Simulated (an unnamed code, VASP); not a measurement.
## TiAl3 in VASP and in the unnamed code

INCAR

```
SYSTEM = TiAl3
PREC = Accurate
ENCUT = 520
EDIFF = 1E-6
ISMEAR = 0
SIGMA = 0.15
LREAL = .False.
LASPH = .True.
NELM = 80
ALGO = Fast
ISIF = 2
LWAVE = .False.
LCHARG = .False.
GGA = PS
NBANDS = 18
```

KPOINTS

```
regular mesh
0
Gamma
  14 14 14
  0 0 0
```

POSCAR

```
TiAl3
1.0
   -1.9075708801      1.9075708801      4.2765669297
    1.9075708801     -1.9075708801      4.2765669297
    1.9075708801      1.9075708801     -4.2765669297
Ti Al
1 3
Direct
    0.0000000000      0.0000000000      0.0000000000
    0.5000000000      0.5000000000      0.0000000000
    0.7500000000      0.2500000000      0.5000000000
    0.2500000000      0.7500000000      0.5000000000
```

Input for the unnamed code:

```yaml
crystal:
  lattice:
    - [-1.9075708801, 1.9075708801, 4.2765669297]
    - [1.9075708801, -1.9075708801, 4.2765669297]
    - [1.9075708801, 1.9075708801, -4.2765669297]
  atoms:
    - { symbol: Ti, position: [0.0, 0.0, 0.0] }
    - { symbol: Al, position: [0.5, 0.5, 0.0] }
    - { symbol: Al, position: [0.75, 0.25, 0.5] }
    - { symbol: Al, position: [0.25, 0.75, 0.5] }
basis:
  ecutwfc: 520.0
kpoints:
  mp_grid: { grid: [14, 14, 14] }
hamiltonian:
  xc: pbesol
  pseudopotentials: { kind: paw, paw: { folder: soft_1 } }
scf:
  occupations: { method: gaussian, width: 0.15 }
output:
  forces: true
  stress: true
  eigenvalues: true
```

Alike in both runs: task single point; functional PBEsol; k mesh 14 × 14 × 14; occupations gaussian, width 0.15 eV; no spin polarisation.

|  | VASP | unnamed code |
| --- | --- | --- |
| version | VASP 6.6.1 | unnamed code |
| potentials or method | VASP PAW PBE potentials, release 64 (Ti_sv, Al) | scalar-relativistic, plane waves, PAW |
| plane-wave cutoff (eV) | 520 | 520 |
| valence electrons in the cell | 21 | 21 |

```csv
,VASP,unnamed code,unnamed code less VASP
gap on the k mesh at the Fermi level (eV),none,none,-
pressure (GPa),0.1,0.0,-0.12
"traceless stress, the component that is largest in VASP (GPa)",-0.09,-0.07,+0.017
```

VASP's potentials were made for PBE, not for PBEsol, and the unnamed code warns of the same on its side. A gap of «none» marks a metal or a gap that the smearing closes.

Run times:

- unnamed code: 16 s of wall time on 2 threads of an Arm Neoverse N1, started by `dft run input.yaml --threads 2 --pin off --max-ram 4096MiB --backend cpu --events-out ev --progress --plain --runs-dir out`.

Each time is that of a single run on a shared host, so it is rough. A run may also have computed things that aren't shown. The unnamed code was a development build. These times show the scale of the cost.
